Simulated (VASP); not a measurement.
Er2O:

```xyz
6
Lattice="3.3168 0.0000 0.0000 0.0000 3.3168 0.0000 0.0000 0.0000 12.4242" Properties=species:S:1:pos:R:3 pbc="T T T"
Er    0.0000    1.6584   10.7360
Er    1.6584    0.0000    4.5239
Er    1.6584    0.0000    7.9003
Er    0.0000    1.6584    1.6882
O     0.0000    0.0000    9.3182
O     0.0000    0.0000    3.1061
```

The cell was generated, and may not be a known phase.

* Program: VASP 6.6.1
* Task: relaxation of cell and atoms
* Functional: PBE
* Potentials or basis: VASP PAW PBE potentials, release 64 (Er_3, O), 4f in core
* Cutoff: 600 eV
* k mesh: 6 × 6 × 2
* Occupations: gaussian, width 0.1 eV
* Spin: no spin polarisation

At the start: pressure 4.4 GPa; volume 22.78 Å³/atom.

Task: Where does the relaxation end?

Result: Over 10 steps the energy falls by 138.1 meV/atom and the volume is 26.47 Å³/atom (+16.2 %); space group P4_2/mmc (No. 131, to 0.1 Å) before and after.

Step by step:
| step | energy change (eV) | largest force (eV/Å) | pressure (GPa) | volume (Å³) |
| --- | --- | --- | --- | --- |
| 1 | 0.0000 | 0.5434 | 4.40 | 136.68 |
| 2 | -0.4257 | 0.9875 | -1.07 | 149.24 |
| 3 | -0.4706 | 1.2534 | -3.04 | 156.15 |
| 4 | -0.7675 | 0.6234 | -0.88 | 156.16 |
| 5 | -0.7971 | 0.3391 | 0.07 | 156.07 |
| 6 | -0.7978 | 0.2743 | 0.28 | 156.05 |
| 7 | -0.8201 | 0.0913 | 0.36 | 156.95 |
| 8 | -0.8267 | 0.0613 | 0.46 | 157.76 |
| 9 | -0.8273 | 0.0635 | -0.39 | 159.66 |
| 10 | -0.8284 | 0.0084 | -0.02 | 158.80 |

Final structure:
```xyz
6
Lattice="3.6718 0.0000 0.0000 0.0000 3.6718 0.0000 0.0000 0.0000 11.7787" Properties=species:S:1:pos:R:3 pbc="T T T"
Er    0.0000    1.8359   10.0216
Er    1.8359    0.0000    4.1323
Er    1.8359    0.0000    7.6464
Er    0.0000    1.8359    1.7571
O     0.0000    0.0000    8.8340
O     0.0000    0.0000    2.9447
```

Caveat: the volume moved by over 15 % at a fixed basis, so the end points are rough; the run has no spin polarisation.

The PBE cell relaxation behind this (6 atoms in its input) took 8.2 min on one MPI rank of AMD EPYC 9R45 (Zen 5). The command was `mpirun -np 1 vasp_std > vasp.out`. The host was shared with other jobs, which can slow a run.
